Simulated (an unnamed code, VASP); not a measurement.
Two plane-wave programs on SrTiO3

The input INCAR:

```
SYSTEM = SrTiO3
PREC = Accurate ; ENCUT = 520
EDIFF = 1E-7 ; ISMEAR = -1
SIGMA = 0.02 ; LREAL = .FALSE.
LASPH = .TRUE. ; NELM = 120
ALGO = Normal ; ISIF = 2
LWAVE = .FALSE. ; LCHARG = .FALSE.
GGA = PE ; IBRION = 2
NSW = 80 ; EDIFFG = -0.02
GGA_COMPAT = .FALSE. ; NELMIN = 4
```

Contents of KPOINTS:

```
Automatic mesh
0
G
  8 8 8
  0 0 0
```

The input POSCAR:

```
SrTiO3
1.0
    3.9050000000      0.0000000000      0.0000000000
    0.0000000000      3.9050000000      0.0000000000
    0.0000000000      0.0000000000      3.9440500000
Sr Ti O
1 1 3
Direct
    0.0000000000      0.0000000000      0.0000000000
    0.5000000000      0.5000000000      0.5000000000
    0.0000000000      0.5000000000      0.5000000000
    0.5000000000      0.0000000000      0.5000000000
    0.5000000000      0.5000000000      0.0000000000
```

Input for the unnamed code:

```yaml
crystal:
  lattice:
    - [3.905, 0.0, 0.0]
    - [0.0, 3.905, 0.0]
    - [0.0, 0.0, 3.94405]
  atoms:
    - { symbol: Sr, position: [0.0, 0.0, 0.0] }
    - { symbol: Ti, position: [0.5, 0.5, 0.5] }
    - { symbol: O, position: [0.0, 0.5, 0.5] }
    - { symbol: O, position: [0.5, 0.0, 0.5] }
    - { symbol: O, position: [0.5, 0.5, 0.0] }
kpoints:
  mp_grid: { grid: [8, 8, 8] }
scf:
  occupations: { method: fermi_dirac, width: 0.02 }
hamiltonian:
  xc: pbe
  pseudopotentials: { kind: paw }
output:
  forces: true
  stress: true
  populations: true
  efg:
    quadrupole_moments_barn: { Sr: 0.305, Ti: 0.247, O: -0.02558 }
    contact_densities: true
relax:
  f_tol: 0.02
  max_steps: 60
```

Change from the starting cell: z stretched by +1 %, ions relaxed.

Alike in both runs: task relaxation of the atoms; functional PBE; k mesh 8 × 8 × 8; occupations fermi-dirac, width 0.02 eV; no spin polarisation.

|  | VASP | unnamed code |
| --- | --- | --- |
| version | VASP 6.6.1 | unnamed code |
| potentials or method | VASP PAW PBE potentials, release 64 (Sr_sv, Ti_sv, O) | plane-wave PAW, scalar-relativistic |
| plane-wave cutoff (eV) | 520 | 420 |
| valence electrons in the cell | 40 | 40 |

```csv
,VASP,unnamed code,unnamed code less VASP
"gap on the k mesh at the Fermi level, each at its own relaxed structure (eV)",1.82,1.85,+0.031
```

The unnamed code's warnings: stress scf threshold loose.

Noted on VASP's run: the relaxation stopped at its first step, so nothing moved.

How long it took:

- unnamed code: 5.6 s of wall time on 1 thread of an Intel Xeon 6975P-C (Granite Rapids), started by `dft run input.yaml --threads 1 --pin off --max-ram 3072MiB --backend cpu --events-out ev --progress --plain --runs-dir out`.

Each time is that of a single run on a shared host, so it is rough. The unnamed code's time covers its whole relaxation. The unnamed code was a development build.
